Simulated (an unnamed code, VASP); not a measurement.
GaN: VASP beside the unnamed code

```
CELL_PARAMETERS angstrom
3.24460 0.00000 0.00000
-1.62230 2.85792 0.00000
0.00000 0.00000 4.75587
ATOMIC_POSITIONS crystal
Ga 0.33396 0.66792 0.25000
Ga 0.66604 0.33208 0.75000
N 0.66490 0.32981 0.25000
N 0.33510 0.67019 0.75000
```

Change from the starting cell: uniaxial_x strain -1.7%.

Alike in both runs: task single point; functional PBE; k mesh 12 × 12 × 6; occupations fermi-dirac, width 0.02 eV; no spin polarisation.

|  | VASP | unnamed code |
| --- | --- | --- |
| version | VASP 6.6.1 | unnamed code |
| potentials or method | VASP PAW PBE potentials, release 64 (Ga_d, N) | plane waves, PAW |
| plane-wave cutoff (eV) | 520 | 420 |
| valence electrons in the cell | 36 | 36 |

VASP gave:

| Property | Result |
| --- | --- |
| gap on the k mesh at the Fermi level (eV) | 1.62 |
| pressure (GPa) | 10.6 |
| traceless stress, the component that is largest in VASP (GPa) | 3.48 |
| rms of the force components (eV/Å) | 0.004 |

Q: What did the unnamed code give for the same quantities?

A: gap on the k mesh at the Fermi level (eV): 1.62; pressure (GPa): 10.6; traceless stress, the component that is largest in VASP (GPa): 3.60; rms of the force components (eV/Å): 0.005.

Atom by atom the forces differ by 0.001 eV/Å (rms over components). With one functional, cell and mesh, what is left measures potentials, basis and numerics.

How long it took:

|  | VASP | unnamed code |
| --- | --- | --- |
| wall time | not given | 5.3 s |
| run on | 1 core | 4 threads |
| processor | Intel Xeon 6975P-C (Granite Rapids) | not recorded |
| launch command | `mpirun -np 1 vasp_std > vasp.out` | `dft run input.yaml --threads 4 --pin off --max-ram 3686MiB --backend cpu --events-out ev --progress --plain --runs-dir out` |

Each time is that of a single run on a host shared with other jobs, which can slow it. A time includes anything else that the run computed. The unnamed code was a development build.
